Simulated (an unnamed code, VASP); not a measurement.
C: VASP beside the unnamed code

Contents of INCAR:

```
SYSTEM = C
PREC = Accurate
ENCUT = 520
EDIFF = 1E-7
ISMEAR = 0
SIGMA = 0.05
LREAL = Auto
LASPH = .TRUE.
NELM = 100
ALGO = Normal
ISIF = 2
LWAVE = .FALSE.
LCHARG = .FALSE.
GGA = PS
NBANDS = 43
```

KPOINTS

```
regular mesh
0
G
  6 6 6
  0 0 0
```

File POSCAR:

```
C
1.0
    0.0000000000      3.5537981836     -3.5537981836
   -3.5537981836      0.0000000000     -3.5537981836
   -3.5537981836      3.5537981836      0.0000000000
C
15
Direct
    0.2500000000      0.7500000000      0.2500000000
    0.7500000000      0.2500000000      0.2500000000
    0.2500000000      0.2500000000      0.2500000000
    0.7500000000      0.7500000000      0.7500000000
    0.2500000000      0.7500000000      0.7500000000
    0.7500000000      0.2500000000      0.7500000000
    0.2500000000      0.2500000000      0.7500000000
    0.8750000000      0.3750000000      0.3750000000
    0.3750000000      0.3750000000      0.3750000000
    0.9710386275      0.9710386275      0.2297977450
    0.3750000000      0.8750000000      0.3750000000
    0.8750000000      0.3750000000      0.8750000000
    0.3750000000      0.3750000000      0.8750000000
    0.8750000000      0.8750000000      0.8750000000
    0.3750000000      0.8750000000      0.8750000000
```

Input for the unnamed code:

```yaml
crystal:
  lattice:
    - [0.0, 3.5537981836, -3.5537981836]
    - [-3.5537981836, 0.0, -3.5537981836]
    - [-3.5537981836, 3.5537981836, 0.0]
  atoms:
    - { symbol: C, position: [0.25, 0.75, 0.25] }
    - { symbol: C, position: [0.75, 0.25, 0.25] }
    - { symbol: C, position: [0.25, 0.25, 0.25] }
    - { symbol: C, position: [0.75, 0.75, 0.75] }
    - { symbol: C, position: [0.25, 0.75, 0.75] }
    - { symbol: C, position: [0.75, 0.25, 0.75] }
    - { symbol: C, position: [0.25, 0.25, 0.75] }
    - { symbol: C, position: [0.875, 0.375, 0.375] }
    - { symbol: C, position: [0.375, 0.375, 0.375] }
    - { symbol: C, position: [0.9710386275, 0.9710386275, 0.229797745] }
    - { symbol: C, position: [0.375, 0.875, 0.375] }
    - { symbol: C, position: [0.875, 0.375, 0.875] }
    - { symbol: C, position: [0.375, 0.375, 0.875] }
    - { symbol: C, position: [0.875, 0.875, 0.875] }
    - { symbol: C, position: [0.375, 0.875, 0.875] }
basis:
  ecutwfc: 420
kpoints:
  mp_grid: { grid: [6, 6, 6] }
hamiltonian:
  xc: pbesol
  pseudopotentials: { kind: paw, paw: { folder: soft_1 } }
scf:
  occupations: { method: gaussian, width: 0.05 }
output:
  forces: true
  stress: true
  eigenvalues: true
  write_density: true
  write_potential: true
  elf: true
  volumetric_format: npy
```

Change from the starting cell: C vacancy; atom 10 moved -0.125 of the way to it and -0.700 Å across, host rigid.

Alike in both runs: task single point; functional PBEsol; k mesh 6 × 6 × 6; occupations gaussian, width 0.05 eV; no spin polarisation.

|  | VASP | unnamed code |
| --- | --- | --- |
| version | VASP 6.6.1 | unnamed code |
| potentials or method | VASP PAW PBE potentials, release 64 (C) | scalar-relativistic, plane waves, PAW |
| plane-wave cutoff (eV) | 520 | 420 |
| valence electrons in the cell | 60 | 60 |

The unnamed code gave:

| Item | Value |
| --- | --- |
| gap on the k mesh at the Fermi level (eV) | none |
| pressure (GPa) | 10.5 |
| traceless stress, the component that is largest in VASP (GPa) | 8.14 |
| rms of the force components (eV/Å) | 2.459 |

Problem. What did VASP give for the same quantities?

Solution. gap on the k mesh at the Fermi level (eV): none; pressure (GPa): 11.6; traceless stress, the component that is largest in VASP (GPa): 8.22; rms of the force components (eV/Å): 2.460.

VASP's potentials were made for PBE, not for PBEsol, and the unnamed code warns of the same on its side. Atom by atom the forces differ by 0.018 eV/Å (rms over components). A gap of «none» marks a metal or a gap that the smearing closes.

Time and hardware:

- unnamed code: 19 s of wall time on 4 threads of an Arm Neoverse N1, started by `dft run input.yaml --threads 4 --pin off --max-ram 8192MiB --backend cpu --events-out ev --progress --plain --runs-dir out`.

Each run was timed once on a host shared with other jobs, which can slow it. A run may also have computed things that aren't shown. The unnamed code was a development build.
